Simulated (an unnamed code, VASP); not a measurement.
MoSe: VASP beside the unnamed code

The input INCAR:

```
SYSTEM = MoSe
ALGO     = Normal         ! electronic algorithm
EDIFF    = 1E-6           ! SCF threshold, eV
ENCUT    = 520            ! plane-wave cutoff, eV
GGA      = PE             ! functional
ISIF     = 2              ! what is computed and relaxed
ISMEAR   = 0              ! smearing method
LASPH    = .TRUE.         ! aspherical terms in the spheres
LCHARG   = .TRUE.         ! write CHGCAR
LDAU     = .TRUE.         ! DFT+U
LDAUJ    = 0 0          
LDAUL    = 2 -1           ! shell
LDAUPRINT= 1            
LDAUTYPE = 2            
LDAUU    = 4.38 0         ! U, eV
LELF     = .TRUE.         ! ELF
LMAXMIX  = 4              ! l up to which the mixer works
LREAL    = .FALSE.        ! projectors in reciprocal space
LVHAR    = .TRUE.       
LWAVE    = .FALSE.        ! write WAVECAR
NBANDS   = 17             ! bands
NELM     = 150            ! most SCF steps
PREC     = Accurate       ! precision mode
SIGMA    = 0.1            ! smearing width, eV
```

The input KPOINTS:

```
k-points
0
G
  12 12 12
  0 0 0
```

Contents of POSCAR:

```
MoSe
1.0
    0.0000000000      3.0812375160      3.0812375160
    3.0812375160      0.0000000000      3.0812375160
    3.0812375160      3.0812375160      0.0000000000
Mo Se
1 1
Direct
    0.0000000000      0.0000000000      0.0000000000
    0.2500000000      0.2500000000      0.2500000000
```

Input for the unnamed code:

```yaml
crystal:
  lattice:
    - [0.0, 3.0812377907, 3.0812377907]
    - [3.0812377907, 0.0, 3.0812377907]
    - [3.0812377907, 3.0812377907, 0.0]
  atoms:
    - { symbol: Mo, position: [0.0, 0.0, 0.0] }
    - { symbol: Se, position: [0.25, 0.25, 0.25] }
basis:
  ecutwfc: 420
kpoints:
  mp_grid: { grid: [12, 12, 12] }
hamiltonian:
  xc: pbe
  hubbard: { sites: [{ species: Mo, l: d, u_eff: 4.38 }] }
scf:
  occupations: { method: gaussian, width: 0.1 }
output:
  forces: true
  stress: true
  eigenvalues: true
```

Alike in both runs: task single point; functional PBE; k mesh 12 × 12 × 12; occupations gaussian, width 0.1 eV; no spin polarisation; Hubbard terms Mo d U = 4.38 eV.

|  | VASP | unnamed code |
| --- | --- | --- |
| version | VASP 6.6.1 | unnamed code |
| potentials or method | VASP PAW PBE potentials, release 64 (Mo_sv, Se) | scalar-relativistic, plane waves, PAW |
| plane-wave cutoff (eV) | 520 | 420 |
| valence electrons in the cell | 20 | 30 |

The unnamed code gave:

- gap on the k mesh at the Fermi level (eV): 1.35
- least direct gap on the mesh (eV): 1.37
- pressure (GPa): -3.8

What did VASP give for the same quantities?

gap on the k mesh at the Fermi level (eV): 0.44; least direct gap on the mesh (eV): 0.44; pressure (GPa): -4.1.

The programs project onto different local orbitals, so the same U acts differently, and such runs can settle in different states. VASP's potentials hold 20 valence electrons a cell and the unnamed code's 30, so a difference there can come from the potentials and not from the codes.

Cost of the runs:

|  | VASP | unnamed code |
| --- | --- | --- |
| wall time | not given | 8.1 s |
| run on | 1 core | 1 thread |
| processor | Intel Xeon 6975P-C (Granite Rapids) | Intel Xeon Platinum 8375C (Ice Lake) |
| launch command | `mpirun -np 1 vasp_std > vasp.out` | `dft run input.yaml --threads 1 --pin off --max-ram 2560MiB --backend cpu --events-out ev --progress --plain --runs-dir out` |

Each run was timed once on a host shared with other jobs, which can slow it. A run may also have computed things that aren't shown. The unnamed code was a development build.
